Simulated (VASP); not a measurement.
# ScPd (R3m) in VASP: electric field gradients with LDA

Aim: the electric field gradients of ScPd with LDA.

Everything below comes from runs of VASP 6.6.1. Logs are shortened: lines on timing, memory, paths and dates and some standing lists are left out, and cuts for length are marked.

## (1) The cell of the first run

Symmetry: R3m, No. 160, trigonal system. Conventional cell: a = 4.643 Å, b = 4.643 Å, c = 5.686 Å, α = 90.00°, β = 90.00°, γ = 120.00°. Within 2.4 Å of Sc (site symmetry 3m) lie 1 Pd at 1.82 Å. Within 2.4 Å of Pd (site symmetry 3m) lie 1 Sc at 1.82 Å.

## (2) Electric field gradients, LDA (shortest bond scaled by 0.64)

Contents of INCAR:

```
SYSTEM = ScPd
PREC     = Accurate       ! precision mode
ENCUT    = 470            ! plane-wave cutoff, eV
EDIFF    = 1E-8           ! SCF threshold, eV
ISMEAR   = -1             ! smearing method
SIGMA    = 0.05           ! smearing width, eV
LREAL    = .FALSE.        ! projectors in reciprocal space
LASPH    = .TRUE.         ! aspherical terms in the spheres
NELM     = 120            ! most SCF steps
ALGO     = Normal         ! electronic algorithm
ISIF     = 2              ! what is computed and relaxed
LWAVE    = .FALSE.        ! write WAVECAR
LCHARG   = .FALSE.        ! write CHGCAR
GGA      = CA             ! functional
LEFG     = .TRUE.       
NBANDS   = 22             ! bands
GGA_COMPAT= .FALSE.
```

Contents of KPOINTS:

```
regular mesh
0
G
  9 9 9
  0 0 0
```

Contents of POSCAR:

```
ScPd
1.0
    3.2830000000      0.0000000000      0.0000000000
    0.0000000000      3.2830000000      0.0000000000
    0.0000000000      0.0000000000      3.2830000000
Sc Pd
1 1
Direct
    0.4100000000      0.4100000000      0.4100000000
    0.0900000000      0.0900000000      0.0900000000
```

Potentials or basis: VASP PAW LDA potentials, release 64 (Sc_sv, Pd_sv_GW).

Started as:

```sh
cat potpaw_LDA.64/Sc_sv/POTCAR potpaw_LDA.64/Pd_sv_GW/POTCAR > POTCAR
mpirun -np 1 vasp_std > vasp.out
```

OUTCAR:

```text
SYSTEM = ScPd
   PREC = Accurate
   ENCUT = 470
   EDIFF = 1E-8
   ISMEAR = -1
   LREAL = .FALSE.
   LASPH = .TRUE.
   NELM = 120
   ISIF = 2
   GGA = CA

 ion  position               nearest neighbor table
   1  0.410  0.410  0.410-   2 1.82   2 2.68   2 2.68   2 2.68
   2  0.090  0.090  0.090-   1 1.82   1 2.68   1 2.68   1 2.68

  LATTYP: Found a simple cubic cell.
 ALAT       =     3.2830000000

  Lattice vectors:

 A1 = (   3.2830000000,   0.0000000000,   0.0000000000)
 A2 = (   0.0000000000,   3.2830000000,   0.0000000000)
 A3 = (   0.0000000000,   0.0000000000,   3.2830000000)

Analysis of symmetry for initial positions (statically):
=====================================================================
 Subroutine PRICEL returns:
 Original cell was already a primitive cell.

 Routine SETGRP: Setting up the symmetry group for a
 simple cubic supercell.

 Subroutine GETGRP returns: Found  6 space group operations
 (whereof  6 operations were pure point group operations)
 out of a pool of 48 trial point group operations.

The static configuration has the point symmetry C_3v.

Analysis of symmetry for dynamics (positions and initial velocities):
=====================================================================
 Subroutine PRICEL returns:
 Original cell was already a primitive cell.

 Routine SETGRP: Setting up the symmetry group for a
 simple cubic supercell.

 Subroutine GETGRP returns: Found  6 space group operations
 (whereof  6 operations were pure point group operations)
 out of a pool of 48 trial point group operations.

The dynamic configuration has the point symmetry C_3v.

 Subroutine INISYM returns: Found  6 space group operations
 (whereof  6 operations are pure point group operations),
 and found     1 'primitive' translations

----------------------------------------------------------------------------------------

                                     Primitive cell

  volume of cell :      35.3845

  direct lattice vectors                    reciprocal lattice vectors
     3.283000000  0.000000000  0.000000000     0.304599452  0.000000000  0.000000000
[... 117 lines left out ...]
 non-spin polarized calculation
  energy-cutoff  :      470.00
  volume of cell :       35.38
 maximum number of plane-waves:       831
   NGX = 11   NGY = 11   NGZ = 11

 number of electron      29.0000005 magnetization

 Free energy of the ion-electron system (eV)
  ---------------------------------------------------
  ext. energy  EPLUGINS =         0.00000000
  ---------------------------------------------------
  free energy    TOTEN  =        -9.66124588 eV

  energy without entropy =       -9.65135316  energy(sigma->0) =       -9.65629952

 E-fermi :   6.7689     XC(G=0): -11.9171

 val. band max:        6.7459319482   @ k =   0.4444   0.4444   0.2222
 cond. band min:       6.7716673364   @ k =   0.4444   0.3333   0.2222
 fundamental gap:      0.0257353883
 Fermi energy:         6.7689116044

 k-point     1 :       0.0000    0.0000    0.0000
  band No.  band energies     occupation
      1     -79.2597      2.00000
      2     -46.4787      2.00000
      3     -45.0278      2.00000
      4     -45.0278      2.00000
      5     -41.5450      2.00000
      6     -21.3424      2.00000
[... 589 lines left out ...]
     21      13.6683      0.00000
     22      14.1586      0.00000

 [... further k-points ...]

------------------------ aborting loop because EDIFF is reached ----------------------------------------

  FORCE on cell =-STRESS in cart. coord.  units (eV):
  Direction    XX          YY          ZZ          XY          YZ          ZX
  --------------------------------------------------------------------------------------
  -------------------------------------------------------------------------------------
  Total       10.0212902     10.0212902     10.0212902      7.5026071      7.5026071      7.5026071
  in kB      453.7551547    453.7551547    453.7551547    339.7114148    339.7114148    339.7114148
  external PRESSURE =     453.7551547 kB  Pullay stress =       0.0000000 kB

 VOLUME and BASIS-vectors are now :
 -----------------------------------------------------------------------------
  energy-cutoff  :      470.00
  volume of cell :       35.38
      direct lattice vectors                 reciprocal lattice vectors
     3.283000000  0.000000000  0.000000000     0.304599452  0.000000000  0.000000000
     0.000000000  3.283000000  0.000000000     0.000000000  0.304599452  0.000000000
     0.000000000  0.000000000  3.283000000     0.000000000  0.000000000  0.304599452

 POSITION                                       TOTAL-FORCE (eV/Angst)
 -----------------------------------------------------------------------------------
      1.34603      1.34603      1.34603         8.845001      8.845001      8.845001
      0.29547      0.29547      0.29547        -8.845001     -8.845001     -8.845001
 -----------------------------------------------------------------------------------
    total drift:                               -0.000348     -0.000348     -0.000346

  FREE ENERGIE OF THE ION-ELECTRON SYSTEM (eV)
  ---------------------------------------------------
  free  energy   TOTEN  =        -9.6612458781 eV

  energy  without entropy=       -9.6513531609  energy(sigma->0) =       -9.65629952

 Electric field gradients (V/A^2)
---------------------------------------------------------------------
 ion       V_xx      V_yy      V_zz      V_xy      V_xz      V_yz
---------------------------------------------------------------------
   1      -0.000    -0.000     0.000    24.331    24.331    24.331
   2       0.000    -0.000    -0.000   103.982   103.982   103.982
---------------------------------------------------------------------

 Electric field gradients after diagonalization (V/A^2)
 (convention: |V_zz| > |V_xx| > |V_yy|)
----------------------------------------------------------------------
 ion       V_xx      V_yy      V_zz     asymmetry (V_yy - V_xx)/ V_zz
----------------------------------------------------------------------
   1     -24.331   -24.331    48.661       0.000
   2    -103.982  -103.982   207.963       0.000
----------------------------------------------------------------------

           NMR quadrupolar parameters

 Cq : quadrupolar parameter    Cq=e*Q*V_zz/h
 eta: asymmetry parameters     (V_yy - V_xx)/ V_zz
 Q  : nuclear electric quadrupole moment in mb (millibarn)
----------------------------------------------------------------------
 ion       Cq(MHz)       eta       Q (mb)
----------------------------------------------------------------------
   1       0.118       0.000       1.000
   2       0.503       0.000       1.000
----------------------------------------------------------------------
```

Run time: 29 s. Hardware: 1 thread of AMD EPYC 9R45 (Zen 5), shared host; peak memory 0.16 GiB.

Results:

- Free energy: -9.6612 eV
- Pressure: 45.4 GPa
- Largest force: 15.320 eV/Å
- Band gap on the k mesh: zero (an odd number of electrons rules out a gap without spin polarisation)
- Largest electric field gradient by atom: Sc +48.7; Pd +208.0 V/Å²

Forces on the atoms (eV/Å):
```
Sc   8.845  8.845  8.845
Pd  -8.845 -8.845 -8.845
```

Stress tensor (GPa, compression positive):
```
45.38 33.97 33.97
33.97 45.38 33.97
33.97 33.97 45.38
```

Electric field gradients, principal values (V/Å²):
```
atom     least    middle  greatest (by size)
1 Sc   -24.331   -24.331              48.661
2 Pd  -103.982  -103.982             207.963
```

Caveat: the cell differs from its parent crystal (shortest bond scaled by 0.64); atoms lie so close that the PAW spheres overlap strongly, which falsifies energies and pressures; the cell stands under pressure; without QUAD_EFG the Cq values of the log hold for a quadrupole moment of 1 mb, not for the nuclei; forces of over 1 eV/Å act on the atoms, so gaps and moduli don't describe the material at rest.

The gap in the log of VASP goes by the Fermi energy; the results here count the filled bands.